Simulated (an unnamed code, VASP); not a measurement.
Two plane-wave programs on In2Ge

```
CELL_PARAMETERS angstrom
3.32705 0.00000 0.00000
-1.66352 2.88131 0.00000
0.00000 0.00000 7.74641
ATOMIC_POSITIONS crystal
In 0.33333 0.66667 0.68072
In 0.66667 0.33333 0.31928
Ge 0.00000 0.00000 0.00000
```

Alike in both runs: functional PBE; k mesh 18 × 18 × 6; occupations gaussian, width 0.1 eV; no spin polarisation.

The unnamed code relaxed the structure, and its values are those at the end. VASP's run is a single point on that final structure, the one shown.

|  | VASP | unnamed code |
| --- | --- | --- |
| version | VASP 6.6.1 | unnamed code |
| potentials or method | VASP PAW PBE potentials, release 64 (In_d, Ge_d) | scalar-relativistic, plane waves, PAW |
| plane-wave cutoff (eV) | 520 | 420 |
| valence electrons in the cell | 40 | 40 |

```csv
,VASP,unnamed code,unnamed code less VASP
gap on the k mesh at the Fermi level (eV),none,none,-
pressure (GPa),-0.1,0.0,+0.10
```

A gap of «none» marks a metal or a gap that the smearing closes. The functional is the same, so the differences come from potentials, cutoffs and numerics.

Time and hardware:

- unnamed code: 5.6 min of wall time on 1 thread of an Intel Xeon at 2.5 GHz (Skylake/Cascade Lake), started by `dft run input.yaml --threads 1 --pin off --max-ram 2560MiB --backend cpu --events-out ev --progress --plain --runs-dir out`.

Each time is that of a single run on a shared host, so it is rough. The unnamed code's time covers its whole relaxation, of 8 steps. The unnamed code was a development build.
